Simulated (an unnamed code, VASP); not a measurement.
SnO2: VASP beside the unnamed code

POSCAR

```
SnO2
1.0
    4.7489706906      0.0419250138     -0.0132848128
    0.0419271234      4.7560699811     -0.0011425711
   -0.0089332916     -0.0007682763      3.1941983513
Sn O
2 4
Direct
    0.4937421158      0.4839843676      0.5172986808
   -0.0029099309      0.0173049660     -0.0089446210
    0.3028615138      0.2922342297      0.0033799070
    0.8129339369      0.2009454864      0.4900809044
    0.2036733133      0.7967958388      0.4878549324
    0.6896990511      0.7087351114      0.0103301964
```

INCAR.step1

```
PREC = Accurate ; ENCUT = 520
ISMEAR = 0 ; SIGMA = 0.05
LREAL = F ; LASPH = T
NELM = 100 ; NBANDS = 35
GGA = PE ; ALGO = Normal
EDIFF = 1E-4 ; LWAVE = T
LCHARG = F
```

INCAR.step2

```
PREC = Accurate ; ENCUT = 520
EDIFF = 1E-6 ; ISMEAR = 0
SIGMA = 0.05 ; LREAL = F
LASPH = T ; NELM = 100
ALGO = Normal ; ISIF = 2
LWAVE = F ; LCHARG = F
METAGGA = R2SCAN ; LMIXTAU = T
NBANDS = 35 ; ISTART = 1
```

KPOINTS

```
regular mesh
0
Gamma
  6 6 8
```

Input for the unnamed code:

```yaml
crystal:
  lattice:
    - [4.7489706906, 0.0419250138, -0.0132848128]
    - [0.0419271234, 4.7560699811, -0.0011425711]
    - [-0.0089332916, -0.0007682763, 3.1941983513]
  atoms:
    - { symbol: Sn, position: [0.4937421158, 0.4839843676, 0.5172986808] }
    - { symbol: Sn, position: [-0.0029099309, 0.017304966, -0.008944621] }
    - { symbol: O, position: [0.3028615138, 0.2922342297, 0.003379907] }
    - { symbol: O, position: [0.8129339369, 0.2009454864, 0.4900809044] }
    - { symbol: O, position: [0.2036733133, 0.7967958388, 0.4878549324] }
    - { symbol: O, position: [0.6896990511, 0.7087351114, 0.0103301964] }
basis:
  ecutwfc: 500
kpoints:
  mp_grid: { grid: [6, 6, 8] }
hamiltonian:
  xc: r2scan
scf:
  occupations: { method: gaussian, width: 0.05 }
output:
  forces: true
  stress: true
  eigenvalues: true
```

Change from the starting cell: all atoms moved at random (sigma 0.06 Å a component), cell strained at random (sigma 0.01).

Alike in both runs: task single point; functional r2SCAN; k mesh 6 × 6 × 8; occupations gaussian, width 0.05 eV; no spin polarisation.

|  | VASP | unnamed code |
| --- | --- | --- |
| version | VASP 6.6.1 | unnamed code |
| potentials or method | VASP PAW PBE potentials, release 64 (Sn_d, O) | scalar-relativistic, plane waves, PAW |
| plane-wave cutoff (eV) | 520 | 500 |
| valence electrons in the cell | 52 | 52 |

|  | VASP | unnamed code | unnamed code less VASP |
| --- | --- | --- | --- |
| gap on the k mesh at the Fermi level (eV) | 1.41 | 1.38 | -0.024 |
| least direct gap on the mesh (eV) | 1.41 | 1.38 | -0.024 |
| pressure (GPa) | 2.6 | 1.5 | -1.14 |
| traceless stress, the component that is largest in VASP (GPa) | -2.95 | -2.91 | +0.041 |
| rms of the force components (eV/Å) | 1.126 | 1.111 | -0.0147 |

VASP's potentials were made for PBE, not for r2SCAN. Atom by atom the forces differ by 0.019 eV/Å (rms over components).

Cost of the runs:

|  | VASP | unnamed code |
| --- | --- | --- |
| wall time | not given | 49 s |
| run on | 1 core | 2 threads |
| processor | AMD EPYC 7571 | Intel Xeon at 2.5 GHz (Skylake/Cascade Lake) |
| launch command | `mpirun -np 1 vasp_std > vasp.out` | `dft run input.yaml --threads 2 --pin off --max-ram 5120MiB --backend cpu --events-out ev --progress --plain --runs-dir out` |

Each time is that of a single run on a host shared with other jobs, which can slow it. A time includes anything else that the run computed. The unnamed code was a development build. These times show the scale of the cost.
